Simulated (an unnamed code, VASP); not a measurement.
# One calculation of TiNi, two programs

```
Ti Ni
1.0
     3.01818    0.00000    0.00000
     0.00000    3.01818    0.00000
     0.00000    0.00000    3.01818
Ti Ni
1 1
Direct
  0.50000 0.50000 0.50000
  0.00000 0.00000 0.00000
```

Alike in both runs: task single point; functional r2SCAN; k mesh 14 × 14 × 14; occupations gaussian, width 0.1 eV; no spin polarisation.

```csv
,VASP,unnamed code
version,VASP 6.6.1,unnamed code
potentials or method,"VASP PAW PBE potentials, release 64 (Ti_sv, Ni)","scalar-relativistic, plane waves, PAW"
plane-wave cutoff (eV),520,500
valence electrons in the cell,22,30
```

```tsv
	VASP	unnamed code	unnamed code less VASP
gap on the k mesh at the Fermi level (eV)	none	none	-
pressure (GPa)	-4.4	-4.8	-0.43
```

VASP's potentials were made for PBE, not for r2SCAN. A gap of «none» marks a metal or a gap that the smearing closes. VASP's potentials hold 22 valence electrons a cell and the unnamed code's 30, so a difference there can come from the potentials and not from the codes.

Time and hardware:

- unnamed code: 23 s of wall time on 1 thread of an Intel Xeon at 2.5 GHz (Skylake/Cascade Lake), started by `dft run input.yaml --threads 1 --pin off --max-ram 2560MiB --backend cpu --events-out ev --progress --plain --runs-dir out`.

Each time is that of a single run on a host shared with other jobs, which can slow it. A time includes anything else that the run computed. The unnamed code was a development build. These times show the scale of the cost.
